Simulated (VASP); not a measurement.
# Hf4F3 in VASP: a series of runs

Hf4F3 is run at these levels: PBE; tasks: single point.

Everything below comes from runs of VASP 6.6.1. Logs are shortened: lines on timing, memory, paths and dates and some standing lists are left out, and cuts for length are marked.

### 1 The cell of the first run

The typed cell holds 7 atoms: a = 5.106 Å, b = 5.106 Å, c = 6.600 Å, α = 90.00°, β = 90.00°, γ = 120.00°.

The cell was generated, and may not be a known phase.

### 2 Single point, PBE

INCAR reads:

```
ALGO = Normal ; EDIFF = 1E-6
ENCUT = 600 ; GGA = PE
GGA_COMPAT = F ; ISIF = 2
ISMEAR = 0 ; LASPH = T
LCHARG = F ; LREAL = F
LWAVE = F ; NBANDS = 40
NELM = 120 ; PREC = Accurate
SIGMA = 0.2
```

KPOINTS reads:

```
k-points
0
Gamma
  4 4 3
```

POSCAR reads:

```
Hf4F3
1.0
    5.1056761535      0.0000000028      0.0000000000
   -2.5528380792      4.4216452510      0.0000000000
    0.0000000000      0.0000000000      6.6004733133
Hf F
4 3
Direct
    0.3333333333      0.6666666667      0.2345545286
    0.6666666667      0.3333333333      0.2345545286
    0.3333333333      0.6666666667      0.7887007877
    0.6666666667      0.3333333333      0.7887007877
    0.5000000000      0.0000000000      0.5115607025
    0.0000000000      0.5000000000      0.5115607025
    0.5000000000      0.5000000000      0.5115607025
```

Potentials or basis: VASP PAW PBE potentials, release 64 (Hf_pv, F).

Launch:

```
> cat potpaw_PBE.64/Hf_pv/POTCAR potpaw_PBE.64/F/POTCAR > POTCAR
> mpirun -np 1 vasp_std > vasp.out
```

OUTCAR:

```text
EDIFF = 1E-6
   ENCUT = 600
   GGA = PE
   ISIF = 2
   ISMEAR = 0
   LASPH = T
   LREAL = F
   NELM = 120
   PREC = Accurate

 ion  position               nearest neighbor table
   1  0.333  0.667  0.235-   5 2.35   6 2.35   7 2.35   3 2.94   2 2.95   2 2.95   2 2.95   3 3.66

   2  0.667  0.333  0.235-   5 2.35   6 2.35   7 2.35   4 2.94   1 2.95   1 2.95   1 2.95   4 3.66

   3  0.333  0.667  0.789-   5 2.35   6 2.35   7 2.35   1 2.94   4 2.95   4 2.95   4 2.95   1 3.66

   4  0.667  0.333  0.789-   5 2.35   6 2.35   7 2.35   2 2.94   3 2.95   3 2.95   3 2.95   2 3.66

   5  0.500  0.000  0.512-   1 2.35   2 2.35   3 2.35   4 2.35
   6  0.000  0.500  0.512-   1 2.35   2 2.35   3 2.35   4 2.35
   7  0.500  0.500  0.512-   1 2.35   2 2.35   3 2.35   4 2.35

  LATTYP: Found a hexagonal cell.
 ALAT       =     5.1056761535
 C/A-ratio  =     1.2927716359

  Lattice vectors:

 A1 = (   5.1056761535,   0.0000000028,   0.0000000000)
 A2 = (  -2.5528380792,   4.4216452510,   0.0000000000)
 A3 = (   0.0000000000,   0.0000000000,   6.6004733133)

Analysis of symmetry for initial positions (statically):
=====================================================================
 Subroutine PRICEL returns:
 Original cell was already a primitive cell.

 Routine SETGRP: Setting up the symmetry group for a
 hexagonal supercell.

 Subroutine GETGRP returns: Found 12 space group operations
 (whereof 12 operations were pure point group operations)
 out of a pool of 24 trial point group operations.

The static configuration has the point symmetry C_6v.

Analysis of symmetry for dynamics (positions and initial velocities):
=====================================================================
 Subroutine PRICEL returns:
 Original cell was already a primitive cell.

 Routine SETGRP: Setting up the symmetry group for a
 hexagonal supercell.

 Subroutine GETGRP returns: Found 12 space group operations
 (whereof 12 operations were pure point group operations)
 out of a pool of 24 trial point group operations.

The dynamic configuration has the point symmetry C_6v.

 Subroutine INISYM returns: Found 12 space group operations
 (whereof 12 operations are pure point group operations),
 and found     1 'primitive' translations

----------------------------------------------------------------------------------------

                                     Primitive cell

  volume of cell :     149.0089

  direct lattice vectors                    reciprocal lattice vectors
     5.105676154  0.000000003  0.000000000     0.195860444  0.113080080  0.000000000
    -2.552838079  4.421645251  0.000000000    -0.000000000  0.226160161  0.000000000
     0.000000000  0.000000000  6.600473313     0.000000000  0.000000000  0.151504287

  length of vectors
     5.105676154  5.105676153  6.600473313     0.226160161  0.226160161  0.151504287

  position of ions in fractional coordinates (direct lattice)
     0.333333333  0.666666667  0.234554529
     0.666666667  0.333333333  0.234554529
     0.333333333  0.666666667  0.788700788
     0.666666667  0.333333333  0.788700788
     0.500000000  1.000000000  0.511560702
     0.000000000  0.500000000  0.511560702
     0.500000000  0.500000000  0.511560702

  ion indices of the primitive-cell ions
   primitive index   ion index
                 1           1
                 2           2
                 3           3
                 4           4
                 5           5
                 6           6
                 7           7

----------------------------------------------------------------------------------------

 KPOINTS: k-points

Automatic generation of k-mesh.
 Grid dimensions read from file:
 generate k-points for:    4    4    3

 Generating k-lattice:

  Cartesian coordinates                     Fractional coordinates (reciprocal lattice)
     0.048965111  0.028270020  0.000000000     0.250000000  0.000000000  0.000000000
    -0.000000000  0.056540040  0.000000000    -0.000000000  0.250000000  0.000000000
     0.000000000  0.000000000  0.050501429     0.000000000  0.000000000  0.333333333

  Length of vectors
     0.056540040  0.056540040  0.050501429

  Shift w.r.t. Gamma in fractional coordinates (k-lattice)
     0.000000000  0.000000000  0.000000000

 Subroutine IBZKPT returns following result:
 ===========================================

 Found      8 irreducible k-points:

 Following reciprocal coordinates:
            Coordinates               Weight
  0.000000  0.000000  0.000000      1.000000
  0.250000  0.000000  0.000000      6.000000
  0.500000  0.000000  0.000000      3.000000
  0.250000  0.250000  0.000000      6.000000
  0.000000  0.000000  0.333333      2.000000
  0.250000  0.000000  0.333333     12.000000
  0.500000  0.000000  0.333333      6.000000
  0.250000  0.250000  0.333333     12.000000
   k-points           NKPTS =      8   k-points in BZ     NKDIM =      8   number of bands    NBANDS=     40
   number of dos      NEDOS =    301   number of ions     NIONS =      7
   total plane-waves  NPLWV =  95256
   dimension x,y,z NGX =    42 NGY =   42 NGZ =   54
   dimension x,y,z NGXF=    84 NGYF=   84 NGZF=  108
   ions per type =               4   3
   NGX,Y,Z   is equivalent  to a cutoff of  13.68, 13.68, 13.60 a.u.
   NGXF,Y,Z  is equivalent  to a cutoff of  27.35, 27.35, 27.20 a.u.
 SYSTEM =  unknown system
   PREC   = accura    normal or accurate (medium, high low for compatibility)
   ISTART =      0    job   : 0-new  1-cont  2-samecut
   ICHARG =      2    charge: 1-file 2-atom 10-const
   ISPIN  =      1    spin polarized calculation?
   LNONCOLLINEAR =      F non collinear calculations
   LSORBIT =      F    spin-orbit coupling
   LASPH  =      T    aspherical Exc in radial PAW
   ENCUT  =  600.0 eV  44.10 Ry    6.64 a.u.  10.20 10.20 13.18*2*pi/ulx,y,z
   NELM   =    120;   NELMIN=  2; NELMDL= -5     # of ELM steps
   EDIFF  = 0.1E-05   stopping-criterion for ELM
   LREAL  =      F    real-space projection
   EDIFFG = 0.1E-04   stopping-criterion for IOM
   NSW    =      0    number of steps for IOM
   IBRION =     -1    ionic relax: 0-MD 1-quasi-New 2-CG
   NFREE  =      0    steps in history (QN), initial steepest desc. (CG)
   ISIF   =      2    stress and relaxation
   ISYM   =      2    0-nonsym 1-usesym 2-fastsym
   POTIM  = 0.5000    time-step for ionic-motion
   TEBEG  =    0.0;   TEEND  =   0.0 temperature during run
   PSTRESS=    0.0 pullay stress
   NELECT =      61.0000    total number of electrons
   NUPDOWN=      -1.0000    fix difference up-down
   EMIN   =  10.00;   EMAX   =-10.00  energy-range for DOS
   EFERMI =   0.00;   METHOD = LEGACY
   ISMEAR =     0;   SIGMA  =   0.20  broadening in eV -4-tet -1-fermi 0-gaus
   EFERMI_NEDOS =   21; number of points for ismear=-14 and -15
   IALGO  =     38    algorithm
   IMIX   =      4    mixing-type and parameters
     AMIX     =   0.40;   BMIX     =  1.00
     AMIX_MAG =   1.60;   BMIX_MAG =  1.00
  volume/ion in A,a.u.               =      21.29       143.65
  Fermi-wavevector in a.u.,A,eV,Ry     =   1.215572  2.297098 20.104177  1.477615
  Thomas-Fermi vector in A             =   2.350955
   LORBIT       =      0    0 simple, 1 ext, 2 COOP (PROOUT), +10 PAW based schemes
   GGA     = PE    functional components
   LHFCALC =     F    Hartree Fock is set to
   AEXX    =    0.0000 exact exchange contribution
   IVDW    =     0    specifies the selected vdW correction
   LEPSILON=     F    determine dielectric tensor
   LRPA    =     F    only Hartree local field effects (RPA)
 non-spin polarized calculation
 Gauss-broadening in eV      SIGMA  =   0.20
  energy-cutoff  :      600.00
  volume of cell :      149.01
 maximum number of plane-waves:      4989
 NGX is ok and might be reduce to    42

 number of electron      60.9999990 magnetization

 Free energy of the ion-electron system (eV)
  ---------------------------------------------------
  ext. energy  EPLUGINS =         0.00000000
  ---------------------------------------------------
  free energy    TOTEN  =       -51.39165811 eV

  energy without entropy =      -51.26027189  energy(sigma->0) =      -51.32596500

 E-fermi :   3.0132     XC(G=0):  -9.5762

 val. band max:        2.9817909851   @ k =   0.2500   0.2500   0.3333
 cond. band min:       3.0142828957   @ k =   0.5000   0.0000   0.3333
 fundamental gap:      0.0324919106
 Fermi energy:         3.0131917636

 k-point     1 :       0.0000    0.0000    0.0000
  band No.  band energies     occupation
      1     -28.7877      2.00000
      2     -28.5739      2.00000
      3     -28.5739      2.00000
      4     -28.4644      2.00000
      5     -28.4644      2.00000
      6     -28.4451      2.00000
[... 32 lines left out ...]
     39       6.0102      0.00000
     40       6.0102      0.00000

 k-point     2 :       0.2500    0.0000    0.0000
  band No.  band energies     occupation
      1     -28.7472      2.00000
      2     -28.5954      2.00000
      3     -28.5432      2.00000
      4     -28.4852      2.00000
      5     -28.4582      2.00000
      6     -28.4095      2.00000
[... 32 lines left out ...]
     39       5.6364      0.00000
     40       6.2470      0.00000

 k-point     3 :       0.5000    0.0000    0.0000
  band No.  band energies     occupation
      1     -28.6812      2.00000
      2     -28.6154      2.00000
      3     -28.5821      2.00000
      4     -28.5045      2.00000
      5     -28.4023      2.00000
      6     -28.3322      2.00000
[... 165 lines left out ...]
  band No.  band energies     occupation
      1     -28.5893      2.00000
      2     -28.5627      2.00000
      3     -28.5317      2.00000
      4     -28.4930      2.00000
      5     -28.3916      2.00000
      6     -28.3586      2.00000
[... 32 lines left out ...]
     39       5.8301      0.00000
     40       6.3329      0.00000

 k-point     8 :       0.2500    0.2500    0.3333
  band No.  band energies     occupation
      1     -28.6009      2.00000
      2     -28.5630      2.00000
      3     -28.5430      2.00000
      4     -28.4885      2.00000
      5     -28.3657      2.00000
      6     -28.3285      2.00000
[... 32 lines left out ...]
     39       5.8200      0.00000
     40       5.8745      0.00000

------------------------ aborting loop because EDIFF is reached ----------------------------------------

  FORCE on cell =-STRESS in cart. coord.  units (eV):
  Direction    XX          YY          ZZ          XY          YZ          ZX
  --------------------------------------------------------------------------------------
  -------------------------------------------------------------------------------------
  Total       -0.7541307     -0.7541307     -1.3965060      0.0000000      0.0000000      0.0000000
  in kB       -8.1085829     -8.1085829    -15.0155469      0.0000000      0.0000000      0.0000000
  external PRESSURE =     -10.4109042 kB  Pullay stress =       0.0000000 kB

 VOLUME and BASIS-vectors are now :
 -----------------------------------------------------------------------------
  energy-cutoff  :      600.00
  volume of cell :      149.01
      direct lattice vectors                 reciprocal lattice vectors
     5.105676154  0.000000003  0.000000000     0.195860444  0.113080080  0.000000000
    -2.552838079  4.421645251  0.000000000    -0.000000000  0.226160161  0.000000000
     0.000000000  0.000000000  6.600473313     0.000000000  0.000000000  0.151504287

 POSITION                                       TOTAL-FORCE (eV/Angst)
 -----------------------------------------------------------------------------------
     -0.00000      2.94776      1.54817        -0.000000      0.000000      0.110017
      2.55284      1.47388      1.54817         0.000000     -0.000000      0.110017
     -0.00000      2.94776      5.20580         0.000000     -0.000000     -0.113274
      2.55284      1.47388      5.20580         0.000000      0.000000     -0.113274
      2.55284      0.00000      3.37654        -0.000000     -0.000000      0.002171
     -1.27642      2.21082      3.37654        -0.000000     -0.000000      0.002171
      1.27642      2.21082      3.37654        -0.000000     -0.000000      0.002171
 -----------------------------------------------------------------------------------
    total drift:                               -0.000000     -0.000000      0.001871

  FREE ENERGIE OF THE ION-ELECTRON SYSTEM (eV)
  ---------------------------------------------------
  free  energy   TOTEN  =       -51.3916581120 eV

  energy  without entropy=      -51.2602718869  energy(sigma->0) =      -51.32596500
```

It took 91 s on 1 thread of Intel Xeon 8481C, shared host; peak memory 0.31 GiB.

Results:

```yaml
Free_energy: -51.3917 eV
Pressure: -1.0 GPa
Largest_force: 0.113 eV/Å
Band_gap_on_the_k_mesh: zero (an odd number of electrons rules out a gap without spin polarisation)
```

Forces on the atoms (eV/Å):
```
Hf   0.000  0.000  0.110
Hf   0.000  0.000  0.110
Hf   0.000  0.000 -0.113
Hf   0.000  0.000 -0.113
F    0.000  0.000  0.002
F    0.000  0.000  0.002
F    0.000  0.000  0.002
```

Caveat: spin-orbit coupling is left out, which moves the levels of the heavy elements; an odd number of electrons without spin polarisation forces a metal; a magnetic or distorted state may lie lower.

### 3 Single point, PBE

This run uses another cell than the first one, of 20.98 Å³/atom.

INCAR reads:

```
PREC = Accurate ; ENCUT = 600
EDIFF = 1E-6 ; ISMEAR = 0
SIGMA = 0.2 ; LREAL = False
LASPH = True ; NELM = 120
ALGO = Normal ; ISIF = 2
LWAVE = False ; LCHARG = True
GGA = PE ; LELF = True
LVHAR = True ; NBANDS = 40
GGA_COMPAT = False
```

KPOINTS reads:

```
Automatic mesh
0
Gamma
  4 4 3
```

POSCAR reads:

```
Hf4F3
1.0
    6.3835965777     -0.0000000035      0.0000000000
   -3.1917982858      5.5283568056      0.0000000000
    0.0000000000      0.0000000000      4.1608775282
Hf F
4 3
Direct
    0.5000000000      0.0000000000      0.0000000000
    0.0000000000      0.5000000000      0.0000000000
    0.5000000000      0.5000000000      0.0000000000
    0.0000000000      0.0000000000      0.0000000000
    0.5000000000      0.0000000000      0.5000000000
    0.0000000000      0.5000000000      0.5000000000
    0.5000000000      0.5000000000      0.5000000000
```

Potentials or basis: VASP PAW PBE potentials, release 64 (Hf_pv, F).

Launch:

```
> cat potpaw_PBE.64/Hf_pv/POTCAR potpaw_PBE.64/F/POTCAR > POTCAR
> mpirun -np 1 vasp_std > vasp.out
```

OUTCAR:

```text
PREC = Accurate
   ENCUT = 600
   EDIFF = 1E-6
   ISMEAR = 0
   LREAL = False
   LASPH = True
   NELM = 120
   ISIF = 2
   GGA = PE

 ion  position               nearest neighbor table
   1  0.500  0.000  0.000-   5 2.08   5 2.08   4 3.19   4 3.19   3 3.19   3 3.19   2 3.19   2 3.19

   2  0.000  0.500  0.000-   6 2.08   6 2.08   3 3.19   3 3.19   4 3.19   4 3.19   1 3.19   1 3.19

   3  0.500  0.500  0.000-   7 2.08   7 2.08   2 3.19   2 3.19   1 3.19   1 3.19   4 3.19   4 3.19

   4  0.000  0.000  0.000-   1 3.19   1 3.19   2 3.19   2 3.19   3 3.19   3 3.19
   5  0.500  0.000  0.500-   1 2.08   1 2.08
[... 538 lines left out ...]
  Total       -0.7334527     -0.7334527     -2.2868819     -0.0000000     -0.0000000      0.0000000
  in kB       -8.0026952     -8.0026952    -24.9521456     -0.0000000     -0.0000000      0.0000000
  external PRESSURE =     -13.6525120 kB  Pullay stress =       0.0000000 kB

 VOLUME and BASIS-vectors are now :
 -----------------------------------------------------------------------------
  energy-cutoff  :      600.00
  volume of cell :      146.84
      direct lattice vectors                 reciprocal lattice vectors
     6.383596578 -0.000000003  0.000000000     0.156651503  0.090442787  0.000000000
    -3.191798286  5.528356806  0.000000000     0.000000000  0.180885575  0.000000000
     0.000000000  0.000000000  4.160877528     0.000000000  0.000000000  0.240333918

 POSITION                                       TOTAL-FORCE (eV/Angst)
 -----------------------------------------------------------------------------------
      3.19180     -0.00000      0.00000         0.000000      0.000000      0.000000
     -1.59590      2.76418      0.00000        -0.000000      0.000000      0.000000
      1.59590      2.76418      0.00000         0.000000      0.000000      0.000000
      0.00000      0.00000      0.00000         0.000000      0.000000      0.000000
      3.19180     -0.00000      2.08044         0.000000      0.000000      0.000000
     -1.59590      2.76418      2.08044         0.000000      0.000000      0.000000
      1.59590      2.76418      2.08044        -0.000000      0.000000      0.000000
 -----------------------------------------------------------------------------------
    total drift:                                0.000000     -0.000000      0.000000

  FREE ENERGIE OF THE ION-ELECTRON SYSTEM (eV)
  ---------------------------------------------------
  free  energy   TOTEN  =       -53.2698326273 eV

  energy  without entropy=      -52.9842483257  energy(sigma->0) =      -53.12704048
```

OSZICAR:

```text
N       E                     dE             d eps       ncg     rms          rms(c)
DAV:   1     0.379013140194E+03    0.37901E+03   -0.35610E+04   640   0.158E+03
DAV:   2    -0.300880190565E+02   -0.40910E+03   -0.39687E+03   800   0.391E+02
DAV:   3    -0.559426683165E+02   -0.25855E+02   -0.24954E+02   808   0.767E+01
DAV:   4    -0.564756666431E+02   -0.53300E+00   -0.52164E+00   824   0.111E+01
DAV:   5    -0.564839535221E+02   -0.82869E-02   -0.82814E-02   808   0.133E+00    0.713E+01
DAV:   6    -0.535880477197E+02    0.28959E+01   -0.12779E+01   720   0.174E+01    0.446E+01
DAV:   7    -0.533804611123E+02    0.20759E+00   -0.23114E+00   760   0.783E+00    0.988E+00
DAV:   8    -0.533877300042E+02   -0.72689E-02   -0.12210E+00   832   0.486E+00    0.458E+00
DAV:   9    -0.532801860902E+02    0.10754E+00   -0.37766E-01   752   0.184E+00    0.180E+00
DAV:  10    -0.532706962514E+02    0.94898E-02   -0.49394E-02   800   0.774E-01    0.554E-01
DAV:  11    -0.532697745909E+02    0.92166E-03   -0.42712E-03   808   0.291E-01    0.129E-01
DAV:  12    -0.532698180564E+02   -0.43465E-04   -0.41052E-04   768   0.936E-02    0.447E-02
DAV:  13    -0.532698283636E+02   -0.10307E-04   -0.21717E-05   784   0.227E-02    0.241E-02
DAV:  14    -0.532698322243E+02   -0.38608E-05   -0.41567E-06   656   0.107E-02    0.660E-03
DAV:  15    -0.532698326273E+02   -0.40300E-06   -0.52081E-07   504   0.397E-03
   1 F= -.53269833E+02 E0= -.53127040E+02  d E =-.285584E+00
```

Run time: 96 s. Hardware: 1 thread of Intel Xeon 8481C, shared host; peak memory 0.32 GiB.

Results:

| Property | Result |
| --- | --- |
| Free energy | -53.2698 eV |
| Pressure | -1.4 GPa |
| Band gap on the k mesh | zero (an odd number of electrons rules out a gap without spin polarisation) |

Stress tensor (GPa, compression positive):
```
-0.80  0.00  0.00
 0.00 -0.80  0.00
 0.00  0.00 -2.50
```

Caveat: the k points lie up to 0.50 Å⁻¹ apart, too coarse for converged energies and pressures of a metal; spin-orbit coupling is left out, which moves the levels of the heavy elements; an odd number of electrons without spin polarisation forces a metal; a magnetic or distorted state may lie lower.

The gap in the log of VASP goes by the Fermi energy; the results here count the filled bands.